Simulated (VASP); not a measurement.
# Sb in VASP: relaxation of the atoms with PBE+D3(BJ)

Aim: the relaxation of the atoms of Sb with PBE+D3(BJ).

Program: VASP 6.6.1. These are calculated values, not measurements. Logs are shortened: lines on timing, memory, paths and dates and some standing lists are left out, and cuts for length are marked.

## 1. The cell of the first run

The cell holds a slab with vacuum, 4 atoms: a = 4.069 Å, b = 4.069 Å, c = 20.800 Å, α = 90.00°, β = 90.00°, γ = 120.00°.

## 2. Relaxation of the atoms, PBE+D3(BJ) (layers slid over each other)

INCAR

```
SYSTEM = Sb
PREC     = Accurate       ! precision mode
ENCUT    = 520            ! plane-wave cutoff, eV
EDIFF    = 1E-6           ! SCF threshold, eV
ISMEAR   = 0              ! smearing method
SIGMA    = 0.05           ! smearing width, eV
LREAL    = .False.        ! projectors in reciprocal space
LASPH    = .True.         ! aspherical terms in the spheres
NELM     = 80             ! most SCF steps
ALGO     = Normal         ! electronic algorithm
ISIF     = 2              ! what is computed and relaxed
LWAVE    = .False.        ! write WAVECAR
LCHARG   = .False.        ! write CHGCAR
LDIPOL   = .True.       
IDIPOL   = 3            
DIPOL    = 0.5 0.5 0.364
GGA      = PE             ! functional
IVDW     = 12             ! dispersion correction
IBRION   = 2              ! ionic algorithm
NSW      = 40             ! ionic steps
EDIFFG   = -0.003         ! ionic threshold
```

KPOINTS

```
Automatic mesh
0
Gamma
  9 9 1
  0 0 0
```

POSCAR

```
Sb
1.0
    4.0686848921      0.0000000000      0.0000000000
   -2.0343424461      3.5235844766      0.0000000000
    0.0000000000      0.0000000000     20.8000277116
Sb
4
Selective dynamics
Direct
    0.3333333333      0.6666666667      0.2959334015  F F T
    0.6666666667      0.3333333333      0.2163458656  F F F
    1.0000000000      1.0000000000      0.5117537136  F F T
    0.6666666667      1.3333333333      0.4325448251  F F T
```

Potentials or basis: VASP PAW PBE potentials, release 64 (Sb).

Command:

```
$ cat potpaw_PBE.64/Sb/POTCAR > POTCAR
$ mpirun -np 1 vasp_std > vasp.out
```

OUTCAR:

```text
SYSTEM = Sb
   PREC = Accurate
   ENCUT = 520
   EDIFF = 1E-6
   ISMEAR = 0
   LREAL = .False.
   LASPH = .True.
   NELM = 80
   ISIF = 2
   GGA = PE
   IVDW = 12
   IBRION = 2
   NSW = 40
   EDIFFG = -0.003
 IVDW          = 12

 ion  position               nearest neighbor table
   1  0.333  0.667  0.296-   2 2.87   2 2.87   2 2.87   4 3.69   4 3.69   4 3.69
   2  0.667  0.333  0.216-   1 2.87   1 2.87   1 2.87
   3  0.000  0.000  0.512-   4 2.87   4 2.87   4 2.87
   4  0.667  0.333  0.433-   3 2.87   3 2.87   3 2.87   1 3.69   1 3.69   1 3.69

  LATTYP: Found a hexagonal cell.
 ALAT       =     4.0686848921
 C/A-ratio  =     5.1122237930

  Lattice vectors:

 A1 = (   4.0686848921,   0.0000000000,   0.0000000000)
 A2 = (  -2.0343424461,   3.5235844766,   0.0000000000)
 A3 = (   0.0000000000,   0.0000000000,  20.8000277116)

Analysis of symmetry for initial positions (statically):
=====================================================================
 Subroutine PRICEL returns:
 Original cell was already a primitive cell.

 Routine SETGRP: Setting up the symmetry group for a
 hexagonal supercell.

 Subroutine GETGRP returns: Found  6 space group operations
 (whereof  6 operations were pure point group operations)
 out of a pool of 24 trial point group operations.

The static configuration has the point symmetry C_3v.

Analysis of symmetry for dynamics (positions and initial velocities):
=====================================================================
 Subroutine PRICEL returns:
 Original cell was already a primitive cell.

 Routine SETGRP: Setting up the symmetry group for a
 hexagonal supercell.

 Subroutine GETGRP returns: Found  6 space group operations
 (whereof  6 operations were pure point group operations)
 out of a pool of 24 trial point group operations.

The dynamic configuration has the point symmetry C_3v.

Analysis of constrained symmetry for selective dynamics:
=====================================================================
 Subroutine PRICEL returns:
 Original cell was already a primitive cell.

 Routine SETGRP: Setting up the symmetry group for a
 hexagonal supercell.

 Subroutine GETGRP returns: Found  6 space group operations
 (whereof  6 operations were pure point group operations)
 out of a pool of 24 trial point group operations.

The constrained configuration has the point symmetry C_3v.

[... 137 lines left out ...]
  ---------------------------------------------------
  free energy    TOTEN  =       -16.21904044 eV

  energy without entropy =      -16.21903994  energy(sigma->0) =      -16.21904019

------------------------ aborting loop because EDIFF is reached ----------------------------------------

 Edisp (eV)   -1.32314

 E8    (eV) :    -0.6382
[... 111 lines left out ...]
  FREE ENERGIE OF THE ION-ELECTRON SYSTEM (eV)
  ---------------------------------------------------
  free  energy   TOTEN  =       -17.5438531348 eV

  energy  without entropy=      -17.5438525496  energy(sigma->0) =      -17.54385284

[... ionic steps 4 to 14 ...]

--------------------------------------- Ionic step       15  -------------------------------------------

 number of electron      20.0000001 magnetization

------------------------ aborting loop because EDIFF is reached ----------------------------------------
[... 39 lines left out ...]
 number of electron      20.0000001 magnetization

------------------------ aborting loop because EDIFF is reached ----------------------------------------

 vacuum level on the upper side and lower side of the slab       (xc-potential included)         0.052        -0.073

 Edisp (eV)   -1.34458

 E8    (eV) :    -0.6491

  FORCE on cell =-STRESS in cart. coord.  units (eV):
  Direction    XX          YY          ZZ          XY          YZ          ZX
  --------------------------------------------------------------------------------------
  -------------------------------------------------------------------------------------
  Total       0.72932     0.72932    -0.03432    -0.00000     0.00000     0.00000
  in kB       3.91854     3.91854    -0.18441    -0.00000     0.00000     0.00000
  external pressure =        2.55 kB  Pullay stress =        0.00 kB
[... 25 lines left out ...]
--------------------------------------- Ionic step       17  -------------------------------------------

 number of electron      20.0000001 magnetization

 dipolmoment           0.000000      0.000000      0.010365 electrons x Angstroem

 Free energy of the ion-electron system (eV)
  ---------------------------------------------------
  ext. energy  EPLUGINS =         0.00000000
  ---------------------------------------------------
  free energy    TOTEN  =       -16.20340974 eV

  energy without entropy =      -16.20338075  energy(sigma->0) =      -16.20339524

 E-fermi :   0.5945     XC(G=0):  -4.5759

 val. band max:        0.4829831720   @ k =   0.1111  -0.0000   0.0000
 cond. band min:       0.7059391585   @ k =   0.3333  -0.0000   0.0000
 fundamental gap:      0.2229559866
 Fermi energy:         0.5944611643

 k-point     1 :       0.0000    0.0000    0.0000
  band No.  band energies     occupation
      1     -11.8749      2.00000
      2     -11.4430      2.00000
      3      -7.4476      2.00000
      4      -5.9204      2.00000
      5      -1.6431      2.00000
      6      -0.3141      2.00000
      7      -0.3141      2.00000
      8      -0.0151      2.00000
      9      -0.0151      2.00000
     10       0.1855      2.00000
     11       1.4305      0.00000
     12       2.3687      0.00000
     13       2.3687      0.00000
     14       2.6670      0.00000
[... 175 lines left out ...]
      3      -8.6410      2.00000
      4      -8.6145      2.00000
      5      -3.9823      2.00000
      6      -3.9489      2.00000
      7      -2.9652      2.00000
      8      -2.2360      2.00000
      9      -2.0915      2.00000
     10      -1.3936      2.00000
     11       0.8880      0.00000
     12       1.3249      0.00000
     13       2.7427      0.00000
     14       3.7040      0.00000

------------------------ aborting loop because EDIFF is reached ----------------------------------------

 vacuum level on the upper side and lower side of the slab       (xc-potential included)        -0.020        -0.114

 Edisp (eV)   -1.34476

 E8    (eV) :    -0.6492

  FORCE on cell =-STRESS in cart. coord.  units (eV):
  Direction    XX          YY          ZZ          XY          YZ          ZX
  --------------------------------------------------------------------------------------
  -------------------------------------------------------------------------------------
  Total       0.73192     0.73192    -0.02987    -0.00000    -0.00000     0.00000
  in kB       3.93250     3.93250    -0.16051    -0.00000    -0.00000     0.00000
  external pressure =        2.57 kB  Pullay stress =        0.00 kB
[... 19 lines left out ...]
  FREE ENERGIE OF THE ION-ELECTRON SYSTEM (eV)
  ---------------------------------------------------
  free  energy   TOTEN  =       -17.5481664246 eV

  energy  without entropy=      -17.5481374351  energy(sigma->0) =      -17.54815193

 reached required accuracy - stopping structural energy minimisation

 vacuum level on the upper side and lower side of the slab         4.587         4.460
```

OSZICAR:

```text
N       E                     dE             d eps       ncg     rms          rms(c)
DAV:   1     0.118103877906E+03    0.11810E+03   -0.59372E+03   336   0.101E+03
DAV:   2    -0.580049792130E+01   -0.12390E+03   -0.12068E+03   506   0.157E+02
DAV:   3    -0.160271136205E+02   -0.10227E+02   -0.10191E+02   420   0.545E+01
[... 131 lines left out ...]
DAV:   1    -0.162033994337E+02    0.11216E-03   -0.30730E-03   354   0.354E-01    0.299E-02
DAV:   2    -0.162034102716E+02   -0.10838E-04   -0.20595E-04   456   0.871E-02    0.108E-02
DAV:   3    -0.162034111932E+02   -0.92154E-06   -0.50723E-05   482   0.417E-02    0.633E-03
DAV:   4    -0.162034097489E+02    0.14443E-05   -0.12266E-05   428   0.225E-02    0.286E-03
DAV:   5    -0.162034097384E+02    0.10486E-07   -0.12467E-06   262   0.813E-03
  17 F= -.17548166E+02 E0= -.17548152E+02  d E =-.346530E-05
```

CONTCAR:

```text
Sb
   1.00000000000000
     4.0686848921000003    0.0000000000000000    0.0000000000000000
    -2.0343424461000001    3.5235844766000000    0.0000000000000000
     0.0000000000000000    0.0000000000000000   20.8000277115999985
  Sb
     4
Selective dynamics
Direct
     0.3333333332999970    0.6666666667000030    0.2965338593485291   F   F   T
     0.6666666667000030    0.3333333332999970    0.2163458655999975   F   F   F
     0.0000000000000000    0.0000000000000000    0.5064326840190357   F   F   T
     0.6666666667000030    0.3333333332999970    0.4268028437262864   F   F   T

  0.00000000E+00  0.00000000E+00  0.00000000E+00
  0.00000000E+00  0.00000000E+00  0.00000000E+00
  0.00000000E+00  0.00000000E+00  0.00000000E+00
  0.00000000E+00  0.00000000E+00  0.00000000E+00
```

Wall time 11 min (1 thread of Intel Xeon 8481C, shared host); peak memory 0.4 GiB.

Results:

```yaml
Free_energy: -17.5482 eV
Energy_gained_by_relaxing: 1.5 meV/atom
Ionic_steps: 17
Dispersion_energy_per_atom: -0.336 eV
```

Step by step:
```csv
step,energy change (eV),largest force on free atoms (eV/Å),pressure (GPa)
1,0.0000,0.1427,0.25
2,-0.0014,0.0814,0.17
3,-0.0017,0.0825,0.12
4,-0.0017,0.0768,0.13
5,-0.0020,0.0518,0.12
6,-0.0021,0.0424,0.12
7,-0.0023,0.0412,0.12
8,-0.0029,0.0369,0.13
9,-0.0040,0.0279,0.15
10,-0.0055,0.0238,0.20
11,-0.0053,0.0378,0.29
12,-0.0059,0.0226,0.24
13,-0.0053,0.0815,0.34
14,-0.0060,0.0072,0.26
15,-0.0060,0.0067,0.26
16,-0.0059,0.0273,0.26
17,-0.0060,0.0012,0.26
```

Final structure:
```yaml
crystal:
  lattice:
    - [4.06868, 0.00000, 0.00000]
    - [-2.03434, 3.52358, 0.00000]
    - [0.00000, 0.00000, 20.80003]
  atoms:
    - { symbol: Sb, position: [0.33333, 0.66667, 0.29653] }
    - { symbol: Sb, position: [0.66667, 0.33333, 0.21635] }
    - { symbol: Sb, position: [0.00000, 0.00000, 0.50643] }
    - { symbol: Sb, position: [0.66667, 0.33333, 0.42680] }
```

Levels at points of the mesh, in eV from the Fermi level:
```
           k point  band 8  band 9  band 10  band 11  band 12  band 13
(0.00, 0.00, 0.00)   -0.61   -0.61    -0.41     0.84     1.77     1.77
```

Caveat: the cell differs from its parent crystal (layers slid over each other); spin-orbit coupling is left out, which moves the levels of the heavy elements.
